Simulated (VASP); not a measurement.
# CrO2 (P6_3/mmc) in VASP: a series of runs, part 2 of 2

VASP 6.6.1. The steps go on from the part before.

## 3. Relaxation of cell and atoms, PBEsol

This run uses another cell than the first one, of 10.12 Å³/atom.

Contents of INCAR:

```
SYSTEM = CrO2
PREC = Accurate
ENCUT = 600
EDIFF = 1E-6
ISMEAR = 0
SIGMA = 0.1
LREAL = .False.
LASPH = .True.
NELM = 80
ALGO = Normal
ISIF = 3
LWAVE = .False.
LCHARG = .False.
GGA = PS
IBRION = 2
NSW = 80
EDIFFG = -0.05
```

Contents of KPOINTS:

```
regular mesh
0
Gamma
  12 12 2
  0 0 0
```

Contents of POSCAR:

```
CrO2
1.0
    2.5966348335      0.0000000000      0.0000000000
   -1.2983174168      2.2487517301      0.0000000000
    0.0000000000      0.0000000000     10.4026872750
Cr O
2 4
Direct
    0.6666666667      0.3333333333      0.2500000000
    0.3333333333      0.6666666667      0.7500000000
    0.6666666667      0.3333333333      0.6261196804
    0.3333333333      0.6666666667      0.3738803196
    0.6666666667      0.3333333333      0.8738803196
    0.3333333333      0.6666666667      0.1261196804
```

Potentials or basis: VASP PAW PBE potentials, release 64 (Cr_pv, O).

Started as:

```sh
$ cat potpaw_PBE.64/Cr_pv/POTCAR potpaw_PBE.64/O/POTCAR > POTCAR
$ mpirun -np 1 vasp_std > vasp.out
```

OUTCAR:

```text
SYSTEM = CrO2
   PREC = Accurate
   ENCUT = 600
   EDIFF = 1E-6
   ISMEAR = 0
   LREAL = .False.
   LASPH = .True.
   NELM = 80
   ISIF = 3
   GGA = PS
   IBRION = 2
   NSW = 80
   EDIFFG = -0.05

 ion  position               nearest neighbor table
   1  0.667  0.333  0.250-   4 1.98   6 1.98   4 1.98   6 1.98   4 1.98   6 1.98
   2  0.333  0.667  0.750-   3 1.98   5 1.98   3 1.98   5 1.98   3 1.98   5 1.98
   3  0.667  0.333  0.626-   2 1.98   2 1.98   2 1.98
   4  0.333  0.667  0.374-   1 1.98   1 1.98   1 1.98
   5  0.667  0.333  0.874-   2 1.98   2 1.98   2 1.98
   6  0.333  0.667  0.126-   1 1.98   1 1.98   1 1.98

  LATTYP: Found a hexagonal cell.
 ALAT       =     2.5966348335
 C/A-ratio  =     4.0062187955

  Lattice vectors:

 A1 = (   2.5966348335,   0.0000000000,   0.0000000000)
 A2 = (  -1.2983174168,   2.2487517301,   0.0000000000)
 A3 = (   0.0000000000,   0.0000000000,  10.4026872750)

Analysis of symmetry for initial positions (statically):
=====================================================================
 Subroutine PRICEL returns:
 Original cell was already a primitive cell.

 Routine SETGRP: Setting up the symmetry group for a
 hexagonal supercell.

 Subroutine GETGRP returns: Found 24 space group operations
 (whereof 12 operations were pure point group operations)
[... 292 lines left out ...]
  energy  without entropy=      -52.1979154655  energy(sigma->0) =      -52.19791795

[... ionic steps 4 to 7 ...]

--------------------------------------- Ionic step        8  -------------------------------------------

 number of electron      48.0000013 magnetization

------------------------ aborting loop because EDIFF is reached ----------------------------------------
[... 75 lines left out ...]
--------------------------------------- Ionic step       10  -------------------------------------------

 number of electron      47.9999999 magnetization

 Free energy of the ion-electron system (eV)
  ---------------------------------------------------
  ext. energy  EPLUGINS =         0.00000000
  ---------------------------------------------------
  free energy    TOTEN  =       -52.26176578 eV

  energy without entropy =      -52.26138121  energy(sigma->0) =      -52.26157349

 E-fermi :   5.5013     XC(G=0): -11.7900

 val. band max:        5.4447508908   @ k =   0.0000   0.0000   0.0000
 cond. band min:       5.6381007023   @ k =   0.3333   0.3333   0.0000
 fundamental gap:      0.1933498115
 Fermi energy:         5.5013264392

 k-point     1 :       0.0000    0.0000    0.0000
  band No.  band energies     occupation
      1     -39.0713      2.00000
      2     -39.0710      2.00000
      3     -38.8012      2.00000
      4     -38.8012      2.00000
      5     -38.8012      2.00000
      6     -38.8012      2.00000
[... 733 lines left out ...]
     27       6.8107      0.00000
     28       6.8107      0.00000

 [... further k-points ...]

------------------------ aborting loop because EDIFF is reached ----------------------------------------

  FORCE on cell =-STRESS in cart. coord.  units (eV):
  Direction    XX          YY          ZZ          XY          YZ          ZX
  --------------------------------------------------------------------------------------
  -------------------------------------------------------------------------------------
  Total       -0.0186020     -0.0186020      0.1620252      0.0000000      0.0000000     -0.0000000
  in kB       -0.5126419     -0.5126419      4.4651539      0.0000000      0.0000000     -0.0000000
  external PRESSURE =       1.1466234 kB  Pullay stress =       0.0000000 kB
[... 21 lines left out ...]
  FREE ENERGIE OF THE ION-ELECTRON SYSTEM (eV)
  ---------------------------------------------------
  free  energy   TOTEN  =       -52.2617657787 eV

  energy  without entropy=      -52.2613812067  energy(sigma->0) =      -52.26157349

 reached required accuracy - stopping structural energy minimisation
```

CONTCAR:

```text
CrO2
   1.00000000000000
     2.5912108859656375    0.0000000000001505    0.0000000000000000
    -1.2956054430325838    2.2440544537468297    0.0000000000000000
    -0.0000000000000000   -0.0000000000000000    9.9981695776584285
  Cr              O
     2     4
Direct
     0.6666666667000030    0.3333333332999970    0.2500000000000000
     0.3333333332999970    0.6666666667000030    0.7500000000000000
     0.6666666667000030    0.3333333332999970    0.6348517607610882
     0.3333333332999970    0.6666666667000030    0.3651482392389122
     0.6666666667000030    0.3333333332999970    0.8651482392389119
     0.3333333332999970    0.6666666667000030    0.1348517607610879

  0.00000000E+00  0.00000000E+00  0.00000000E+00
  0.00000000E+00  0.00000000E+00  0.00000000E+00
  0.00000000E+00  0.00000000E+00  0.00000000E+00
  0.00000000E+00  0.00000000E+00  0.00000000E+00
  0.00000000E+00  0.00000000E+00  0.00000000E+00
  0.00000000E+00  0.00000000E+00  0.00000000E+00
```

Run time: 4.3 min. Hardware: 1 thread of Intel Xeon 6975P-C (Granite Rapids), shared host; peak memory 0.25 GiB.

What came out:

```
Free energy                           : -52.2618 eV
Relaxed volume                        : 9.69 Å³/atom
Relaxed cell                          : a = 2.591 Å, b = 2.591 Å, c = 9.998 Å, α = 90.00°, β = 90.00°, γ = 120.00°
Space group after relaxing (to 0.1 Å) : P6_3/mmc (No. 194)
Pressure after relaxing               : 0.1 GPa
Largest force after relaxing          : 0.036 eV/Å
Band gap on the k mesh                : 0.19 eV (least direct gap 1.43 eV)
```

Forces on the atoms (eV/Å):
```
Cr   0.000  0.000  0.000
Cr   0.000  0.000  0.000
O    0.000  0.000  0.036
O    0.000  0.000 -0.036
O    0.000  0.000 -0.036
O    0.000  0.000  0.036
```

Final structure:
```cif
data_structure
_symmetry_space_group_name_H-M 'P 1'
_symmetry_Int_Tables_number 1
_cell_length_a 2.5912
_cell_length_b 2.5912
_cell_length_c 9.9982
_cell_angle_alpha 90.000
_cell_angle_beta 90.000
_cell_angle_gamma 120.000
_cell_volume 58.14
loop_
_atom_site_label
_atom_site_type_symbol
_atom_site_fract_x
_atom_site_fract_y
_atom_site_fract_z
_atom_site_occupancy
Cr1 Cr 0.66667 0.33333 0.25000 1
Cr2 Cr 0.33333 0.66667 0.75000 1
O1 O 0.66667 0.33333 0.63485 1
O2 O 0.33333 0.66667 0.36515 1
O3 O 0.66667 0.33333 0.86515 1
O4 O 0.33333 0.66667 0.13485 1
```

Caveat: semilocal functionals underestimate gaps, and a narrow one can read as zero; the PAW data sets were made with another functional, which shifts forces and pressure a little; the run has no spin polarisation; the relaxation stopped at a loose force limit of 0.05 eV/Å, so its end isn't a converged minimum.
